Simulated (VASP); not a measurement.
Input of a VASP 6.6.1 run:

Contents of INCAR:

```
SYSTEM = Sn2Sb
PREC = Accurate
ENCUT = 500
EDIFF = 1E-6
ISMEAR = 0
SIGMA = 0.1
LREAL = .FALSE.
LASPH = .TRUE.
NELM = 120
ALGO = Normal
ISIF = 2
LWAVE = .FALSE.
LCHARG = .TRUE.
GGA = PE
IVDW = 13
LELF = .TRUE.
LVHAR = .TRUE.
NBANDS = 24
GGA_COMPAT = .FALSE.
```

Contents of KPOINTS:

```
regular mesh
0
G
  12 12 14
  0 0 0
```

The input POSCAR:

```
Sn2Sb
1.0
    5.4444840877      0.0000000000      0.0000000000
   -2.7222420439      4.7150615304      0.0000000000
    0.0000000000      0.0000000000      3.2364503044
Sn Sb
2 1
Direct
    0.3333333333      0.6666666667      0.5000000000
    0.6666666667      0.3333333333      0.5000000000
    0.0000000000      0.0000000000      0.0000000000
```

Potentials or basis: VASP PAW PBE potentials, release 64 (Sn_d, Sb).

Launch:

```bash
$ cat potpaw_PBE.64/Sn_d/POTCAR potpaw_PBE.64/Sb/POTCAR > POTCAR
$ mpirun -np 1 vasp_std > vasp.out
```

(1) Estimate the band gap on the k mesh.

(2) Predict the dispersion energy per atom.

Results:

(1) zero (an odd number of electrons rules out a gap without spin polarisation).

(2) -0.457 eV.

Caveat: spin-orbit coupling is left out, which moves the levels of the heavy elements.

Cost: the PBE+D4 single point behind this (3 atoms in its input) needed 2.5 min (wall time) on one MPI rank of Intel Xeon (Emerald Rapids). The host was shared with other jobs, which can slow a run.
